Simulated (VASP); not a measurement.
PbI2: single point with PBE

The system is PbI2.

```
CELL_PARAMETERS angstrom
4.55500 0.00000 0.00000
-2.27750 3.94475 0.00000
0.00000 0.00000 6.97700
ATOMIC_POSITIONS crystal
Pb 0.00000 0.00000 0.00000
I 0.33650 0.67300 0.26500
I 0.66667 0.33333 0.73500
```

- Program: VASP 6.6.1
- Task: single point
- Functional: PBE
- Potentials or basis: VASP PAW PBE potentials, release 64 (Pb_d, I)
- Cutoff: 500 eV
- k mesh: 4 × 4 × 3
- Occupations: gaussian, width 0.01 eV
- Spin: no spin polarisation

```
Pressure               : 1.8 GPa
Largest force          : 0.186 eV/Å
Band gap on the k mesh : 2.40 eV, direct
```

Forces on the atoms (eV/Å):
```
Pb   0.000  0.022 -0.001
I    0.000 -0.047  0.180
I    0.000  0.025 -0.178
```

Stress tensor (GPa, compression positive):
```
 1.90  0.00  0.00
 0.00  1.72 -0.15
 0.00 -0.15  1.87
```

Levels at points of the mesh, in eV from the valence-band top:
| k point | band 12 | band 13 | band 14 | band 15 | band 16 | band 17 |
| --- | --- | --- | --- | --- | --- | --- |
| (0.00, 0.00, 0.00) | -0.81 | -0.80 | -0.58 | 2.58 | 3.46 | 3.50 |
| (0.50, 0.00, 0.00) | -1.43 | -0.65 | -0.26 | 2.99 | 3.82 | 4.89 |
| (0.00, 0.50, 0.00) | -1.47 | -0.66 | -0.26 | 2.99 | 3.83 | 4.85 |

It took 76 s on 1 thread of AMD EPYC 7R43 64-Core Processor (Zen 3), on a shared host, peak memory 0.21 GiB.

Caveat: spin-orbit coupling is left out, which moves the levels of the heavy elements; this functional lacks dispersion, which binds the layers, so the pressure and a relaxed spacing across them are unreliable. A k mesh can miss the band edges.
